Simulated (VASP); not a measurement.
Set up this calculation in VASP 6.6.1, as the native input.

| Quantity | Value |
| --- | --- |
| Task | single point |
| Functional | PBE |
| Potentials or basis | VASP PAW PBE potentials, release 64 (B, Ru_pv) |
| Cutoff | 500 eV |
| k mesh | 5 × 5 × 4 |
| Occupations | gaussian, width 0.2 eV |
| Spin | no spin polarisation |
| Dipole correction | no |
| Further INCAR settings | ALGO = Normal; EDIFF = 1e-06; NBANDS = 32 |

The structure of B2Ru3 lies in POSCAR:

```
B2Ru3
1.0
    3.6961126949      0.0000000029      0.0000000000
   -1.8480563500      3.2009274876      0.0000000000
    0.0000000000      0.0000000000      5.1912409289
B Ru
2 3
Direct
    0.6666666667      0.3333333333      0.5000000000
    0.3333333333      0.6666666667      0.0000000000
    0.0000000000      0.0000000000      0.7306941126
    0.0000000000      0.0000000000      0.2693058874
    0.6666666667      0.3333333333      0.0000000000
```

The cell was generated, and may not be a known phase.

These files were run (other wordings do the same):

INCAR

```
ALGO = Normal
EDIFF = 1E-6
ENCUT = 500
GGA = PE
GGA_COMPAT = False
ISIF = 2
ISMEAR = 0
LASPH = True
LCHARG = False
LREAL = False
LWAVE = False
NBANDS = 32
NELM = 120
PREC = Accurate
SIGMA = 0.2
```

KPOINTS

```
k-points
0
Gamma
  5 5 4
```

Potentials or basis: VASP PAW PBE potentials, release 64 (B, Ru_pv).

Run with:

```bash
$ cat potpaw_PBE.64/B/POTCAR potpaw_PBE.64/Ru_pv/POTCAR > POTCAR
$ mpirun -np 1 vasp_std > vasp.out
```

Results of the run:

```yaml
Pressure: 0.2 GPa
Largest_force: 0.016 eV/Å
Band_gap_on_the_k_mesh: zero (bands 24 and 25 overlap by 0.88 eV)
```

Caveat: the k points lie up to 0.39 Å⁻¹ apart, too coarse for converged energies and pressures of a metal.

Wall time 56 s on 1 thread of Intel Xeon 8259CL, with other jobs on the host, peak memory 0.18 GiB.
